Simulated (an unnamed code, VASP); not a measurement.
ZrO2: VASP beside the unnamed code

```
Zr O
1.0
    -1.96038    1.96038    5.68746
     1.96038   -1.96038    5.68746
     1.96038    1.96038   -5.68746
Zr O
2 4
Cartesian
  0.0000 0.0000 0.0000
  0.0000 1.9604 2.8437
  0.0000 0.0000 9.0337
  0.0000 0.0000 2.3412
  0.0000 1.9604 5.1849
  0.0000 1.9604 0.5025
```

Alike in both runs: task single point; functional PBE; k mesh 8 × 8 × 8; no spin polarisation; Hubbard terms Zr d U = 1.0 eV.

```csv
,VASP,unnamed code
version,VASP 6.6.1,unnamed code
potentials or method,"VASP PAW PBE potentials, release 64 (Zr_sv, O)","scalar-relativistic, plane waves, PAW"
plane-wave cutoff (eV),600,520
occupations,"methfessel-paxton of order 1, width 0.05 eV","cold, width 0.025 eV"
valence electrons in the cell,48,48
```

VASP gave:

| Item | Value |
| --- | --- |
| gap on the k mesh at the Fermi level (eV) | 4.21 |
| pressure (GPa) | 4.0 |
| traceless stress, the component that is largest in VASP (GPa) | -13.72 |
| rms of the force components (eV/Å) | 0.632 |

Problem. What did the unnamed code give for the same quantities?

Solution. gap on the k mesh at the Fermi level (eV): 4.20; pressure (GPa): 2.9; traceless stress, the component that is largest in VASP (GPa): -12.85; rms of the force components (eV/Å): 0.619.

The programs project onto different local orbitals, so the same U acts differently, and such runs can settle in different states. Atom by atom the forces differ by 0.013 eV/Å (rms over components).

How long it took:

- unnamed code: 18 s of wall time on 2 threads of an Intel Xeon at 2.5 GHz (Skylake/Cascade Lake), started by `dft run input.yaml --threads 2 --pin off --max-ram 4096MiB --backend cpu --events-out ev --progress --plain --runs-dir out`.

Each run was timed once on a shared host, so it is rough. A run may also have computed things that aren't shown. The unnamed code was a development build.
